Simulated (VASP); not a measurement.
## CsI: single point with PBE

Crystal: CsI.

```xyz
2
Lattice="0.0000 3.9210 3.9210 3.9210 0.0000 3.9210 3.9210 3.9210 0.0000" Properties=species:S:1:pos:R:3 pbc="T T T"
Cs    0.0000    0.0000    0.0000
I     3.9210    3.9210    3.9210
```

```json
{
 "Program": "VASP 6.6.1",
 "Task": "single point",
 "Functional": "PBE",
 "Potentials or basis": "VASP PAW PBE potentials, release 64 (Cs_sv, I)",
 "Cutoff": "520 eV",
 "k mesh": "6 × 6 × 6",
 "Occupations": "fermi-dirac, width 0.02 eV",
 "Spin": "no spin polarisation",
 "Dipole correction": "no",
 "Further INCAR settings": "ALGO = Normal; EDIFF = 1e-07; NBANDS = 15"
}
```

```
Pressure               : 0.1 GPa
Band gap on the k mesh : 3.87 eV, direct
```

Levels at points of the mesh, in eV from the valence-band top:
| k point | band 5 | band 6 | band 7 | band 8 | band 9 | band 10 | band 11 | band 12 |
| --- | --- | --- | --- | --- | --- | --- | --- | --- |
| (0.00, 0.00, 0.00) | -6.78 | 0.00 | 0.00 | 0.00 | 3.87 | 5.67 | 5.67 | 5.67 |
| (0.50, 0.00, 0.00) | -6.74 | -0.75 | -0.32 | -0.32 | 5.84 | 6.31 | 7.32 | 7.32 |
| (0.50, 0.50, 0.00) | -6.84 | -0.29 | -0.10 | -0.10 | 4.50 | 5.83 | 6.96 | 7.30 |

It took 30 s on 1 thread of AMD EPYC 7R43 64-Core Processor (Zen 3) (shared host), peak memory 0.23 GiB.

Caveat: spin-orbit coupling is left out, which moves the levels of the heavy elements. A hybrid or GW would open this gap; PBE tends to underestimate it.
